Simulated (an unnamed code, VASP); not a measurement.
## SiO2: VASP beside the unnamed code

```
Si O
1.0
     4.94144    0.00176    0.02176
    -2.46920    4.39697   -0.04301
     0.02383   -0.04062    5.62265
Si O
3 6
Direct
  0.01572 0.49104 0.33709
  0.53061 0.50174 0.68103
  0.51100 0.98586 0.99960
  0.60350 0.78951 0.82796
  0.80086 0.56688 0.50594
  0.78343 0.20769 0.16903
  0.39383 0.18807 0.83674
  0.20890 0.43241 0.48469
  0.22118 0.80808 0.16663
```

Change from the starting cell: kmesh displaced: [1, 1, 1] Gamma-centred.

Alike in both runs: task single point; functional PBE; k mesh 1 × 1 × 1; occupations gaussian, width 0.02 eV; no spin polarisation.

```csv
,VASP,unnamed code
version,VASP 6.6.1,unnamed code
potentials or method,"VASP PAW PBE potentials, release 64 (Si, O), cutoff 520 eV","scalar-relativistic, plane waves, PAW"
valence electrons in the cell,48,48
```

The unnamed code gave:

- gap on the k mesh at the Fermi level (eV): 5.44
- least direct gap on the mesh (eV): 5.44
- pressure (GPa): 10.5
- traceless stress, the component that is largest in VASP (GPa): 9.83
- rms of the force components (eV/Å): 3.716

Q: Estimate VASP's values.

A: gap on the k mesh at the Fermi level (eV): 5.44; least direct gap on the mesh (eV): 5.44; pressure (GPa): 10.5; traceless stress, the component that is largest in VASP (GPa): 9.73; rms of the force components (eV/Å): 3.687.

Atom by atom the forces differ by 0.047 eV/Å (rms over components). With one functional, cell and mesh, what is left measures potentials, basis and numerics.

The k mesh is coarse, so the values compare programs but aren't converged.

Run times:

- unnamed code: 0.73 s of wall time on 2 threads of an Intel Xeon Platinum 8259CL (Skylake/Cascade Lake), started by `dft run input.yaml --threads 2 --pin off --max-ram 5120MiB --backend cpu --events-out ev --progress --plain --runs-dir out`.

Each run was timed once on a shared host, so it is rough. A time includes anything else that the run computed. The unnamed code was a development build. These times show the scale of the cost.
